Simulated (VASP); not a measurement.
BaLiMnF:

```
CELL_PARAMETERS angstrom
4.15163 0.00000 0.00000
0.00000 4.15163 0.00000
0.00000 0.00000 9.44116
ATOMIC_POSITIONS crystal
Ba 0.25000 0.25000 0.33343
Ba 0.75000 0.75000 0.66657
Mn 0.25000 0.75000 0.00000
Mn 0.75000 0.25000 0.00000
Li 0.75000 0.75000 0.14440
Li 0.25000 0.25000 0.85560
F 0.25000 0.75000 0.50000
F 0.75000 0.25000 0.50000
```

```yaml
Program: VASP 6.6.1
Task: relaxation of cell and atoms
Functional: PBE
Potentials_or_basis: VASP PAW PBE potentials, release 64 (Ba_sv, Mn_pv, Li_sv, F)
Cutoff: 750 eV
k_mesh: 4 × 4 × 2
Occupations: fermi-dirac, width 0.0391 eV
Spin: no spin polarisation
```

At the start: pressure 0.9 GPa; volume 20.34 Å³/atom.

**Question.** How do energy, volume and symmetry change on relaxing?

**Answer.** Over 12 steps the energy falls by 7.8 meV/atom and the volume is 20.32 Å³/atom (-0.1 %); space group P4/nmm (No. 129, to 0.1 Å) before and after.

Step by step:
```csv
step,energy change (eV),largest force (eV/Å),pressure (GPa),volume (Å³)
1,0.0000,0.7264,0.91,162.73
2,-0.0440,0.2788,-0.37,165.46
3,-0.0465,0.1527,-0.71,166.28
4,-0.0576,0.0725,-0.37,164.46
5,-0.0616,0.0156,0.00,162.65
6,-0.0616,0.0148,0.00,162.58
7,-0.0616,0.0217,0.04,162.43
8,-0.0617,0.0222,0.04,162.47
9,-0.0620,0.0241,0.01,162.57
10,-0.0617,0.0287,-0.05,162.76
11,-0.0620,0.0254,-0.02,162.63
12,-0.0620,0.0066,0.05,162.54
```

Final structure:
```
Ba Mn Li F
1.0
     4.11508    0.00000    0.00000
     0.00000    4.11508    0.00000
     0.00000    0.00000    9.59822
Ba Mn Li F
2 2 2 2
Direct
  0.25000 0.25000 0.32604
  0.75000 0.75000 0.67396
  0.25000 0.75000 0.00000
  0.75000 0.25000 0.00000
  0.75000 0.75000 0.14280
  0.25000 0.25000 0.85720
  0.25000 0.75000 0.50000
  0.75000 0.25000 0.50000
```

Caveat: the k points lie up to 0.38 Å⁻¹ apart in the final cell, too coarse for converged energies and pressures of a metal; the run has no spin polarisation.

Cost: the PBE cell relaxation behind this (8 atoms in its input) took 36 min of wall time on one MPI rank of Intel Xeon 8259CL. Launch command: `mpirun -np 1 vasp_std > vasp.out`. The host was shared with other jobs.
